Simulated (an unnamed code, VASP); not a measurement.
## Two plane-wave programs on GaN

```
Ga N
1.0
     4.54848    0.00000    0.00000
     0.00000   -4.54848    0.00000
     0.00000    0.00000   -4.54848
Ga N
4 4
Direct
  0.00000 0.00000 0.00000
  0.50000 0.50000 0.00000
  0.50000 0.00000 0.50000
  0.00000 0.50000 0.50000
  0.72824 0.72824 0.75000
  0.25000 0.25000 0.75000
  0.25000 0.75000 0.25000
  0.75000 0.25000 0.25000
```

Alike in both runs: task single point; functional PBE; k mesh 6 × 6 × 6; occupations gaussian, width 0.05 eV; no spin polarisation.

```csv
,VASP,unnamed code
version,VASP 6.6.1,unnamed code
potentials or method,"VASP PAW PBE potentials, release 64 (Ga_d, N)","scalar-relativistic, plane waves, PAW"
plane-wave cutoff (eV),600,420
valence electrons in the cell,72,72
```

```tsv
	VASP	unnamed code	unnamed code less VASP
gap on the k mesh at the Fermi level (eV)	1.47	1.46	-0.005
pressure (GPa)	0.5	0.6	+0.10
traceless stress, the component that is largest in VASP (GPa)	1.27	1.30	+0.032
rms of the force components (eV/Å)	0.561	0.568	+0.0070
```

Atom by atom the forces differ by 0.007 eV/Å (rms over components).

Run times:

|  | VASP | unnamed code |
| --- | --- | --- |
| wall time | not given | 14 s |
| run on | 1 core | 1 thread |
| processor | virtual AMD Turin | Intel Xeon 6975P-C (Granite Rapids) |
| launch command | `mpirun -np 1 vasp_std > vasp.out` | `dft run input.yaml --threads 1 --pin off --max-ram 2560MiB --backend cpu --events-out ev --progress --plain --runs-dir out` |

Each run was timed once on a host shared with other jobs, which can slow it. A time includes anything else that the run computed. The unnamed code was a development build. These times show the scale of the cost.
